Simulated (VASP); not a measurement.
Here is a VASP 6.6.1 calculation.

The input INCAR:

```
SYSTEM = KBe2
PREC = Accurate
ENCUT = 600
EDIFF = 1E-6
ISMEAR = 0
SIGMA = 0.1
LREAL = .FALSE.
LASPH = .TRUE.
NELM = 120
ALGO = Normal
ISIF = 2
LWAVE = .FALSE.
LCHARG = .FALSE.
GGA = PE
NBANDS = 14
GGA_COMPAT = .FALSE.
```

File KPOINTS:

```
Automatic mesh
0
G
  6 6 4
  0 0 0
```

POSCAR

```
KBe2
1.0
    3.8576370220      0.0000000000      0.0000000000
   -1.9288185110      3.3408116596      0.0000000000
    0.0000000000      0.0000000000      5.3492050393
K Be
1 2
Direct
    0.0000000000      0.0000000000      0.5000000000
    0.3333333333      0.6666666667      0.0000000000
    0.6666666667      0.3333333333      0.0000000000
```

Potentials or basis: VASP PAW PBE potentials, release 64 (K_sv, Be).

Run with:

```sh
$ cat potpaw_PBE.64/K_sv/POTCAR potpaw_PBE.64/Be/POTCAR > POTCAR
$ mpirun -np 1 vasp_std > vasp.out
```

Problem. What does it give for the pressure?

Solution. 0.0 GPa.

Problem. Predict the band gap on the k mesh.

Solution. Zero (an odd number of electrons rules out a gap without spin polarisation).

Stress tensor (GPa, compression positive):
```
 0.05  0.00  0.00
 0.00  0.05  0.00
 0.00  0.00 -0.03
```

Time and hardware: the PBE single point behind this (3 atoms in its input) needed 34 s of wall time on one MPI rank of Intel Xeon (Emerald Rapids). The host was shared, so the time is rough.
